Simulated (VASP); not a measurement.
Runs of VASP 6.6.1 on GaAs. The structure is that of space group F-43m (No. 216), or close to it. The cells are those of the table. 

```csv
task,cell,gap on the mesh (eV),pressure (GPa)
single point,"a = 4.046 Å, angles 60.0°, 2 atoms",0.71,-1.9
single point,"a = 3.883 Å, angles 60.0°, 2 atoms",1.58,(b)
single point,"a = 4.007 Å, angles 60.0°, 2 atoms",0.94,0.1
relaxation of cell and atoms,"relaxed from a = 3.998 Å, angles 60.0°, 2 atoms",(a),0.0
```

Alike in all rows: level r2SCAN; potentials or basis VASP PAW PBE potentials, release 64 (Ga_d, As); no spin polarisation; k mesh 8 × 8 × 8; cutoff (eV) 550; smearing gaussian 0.02 eV.

Question: Fill in the values left out.

Answer: (a) 0.93; (b) 8.6.

Caveats: the PAW data sets were made with another functional, which shifts forces and pressure a little; semilocal functionals underestimate gaps, and a narrow one can read as zero (at least some runs); the cell stands under pressure (at least some runs).

A k mesh can miss the band edges, and the runs leave out spin-orbit coupling on As, Ga.

Wall time of the runs with 2 atoms in the input: r2SCAN single point (3 runs), 86 s to 2.1 min each; r2SCAN cell relaxation, 8 min. They ran on one MPI rank of Intel Xeon 8481C. Launch command: `mpirun -np 1 vasp_std > vasp.out`. Each time covers all that its run computed. The hosts were shared with other jobs, which can slow a run.
